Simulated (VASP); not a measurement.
Write the native input for VASP 6.6.1 that does the following.

```yaml
Task: single point
Functional: LDA
Potentials_or_basis: VASP PAW LDA potentials, release 64 (Y_sv)
Cutoff: 520 eV
k_mesh: 10 × 10 × 6
Occupations: methfessel-paxton, width 0.6 eV
Spin: no spin polarisation
Dipole_correction: no
Further_INCAR_settings: ALGO = Normal; EDIFF = 1e-06; NBANDS = 18
```

The structure of Y lies in POSCAR:

```
Y
1.0
    3.5392700426      0.0000000000      0.0000000000
   -1.7696350213      3.0650977678      0.0000000000
    0.0000000000      0.0000000000      5.5248319794
Y
2
Direct
    0.3333333333      0.6666666667      0.2500000000
    0.6666666667      0.3333333333      0.7500000000
```

One way to write it, as run:

INCAR

```
  PREC = Accurate
  ENCUT = 520
  EDIFF = 1E-6
  ISMEAR = 1
  SIGMA = 0.6
  LREAL = F
  LASPH = T
  NELM = 60
  ALGO = Normal
  ISIF = 2
  LWAVE = F
  LCHARG = F
  GGA = CA
  NBANDS = 18
```

KPOINTS

```
regular mesh
0
Gamma
  10 10 6
```

Potentials or basis: VASP PAW LDA potentials, release 64 (Y_sv).

The run is started by

```console
$ cat potpaw_LDA.64/Y_sv/POTCAR > POTCAR
$ mpirun -np 1 vasp_std > vasp.out
```

Results of the run:

```yaml
Pressure: -0.2 GPa
Band_gap_on_the_k_mesh: zero (bands 11 and 12 overlap by 1.76 eV)
```

Caveat: so wide a smearing shifts energies and pressures.

Run time: 42 s on 1 thread of Intel Xeon 8481C (shared host), peak memory 0.2 GiB.
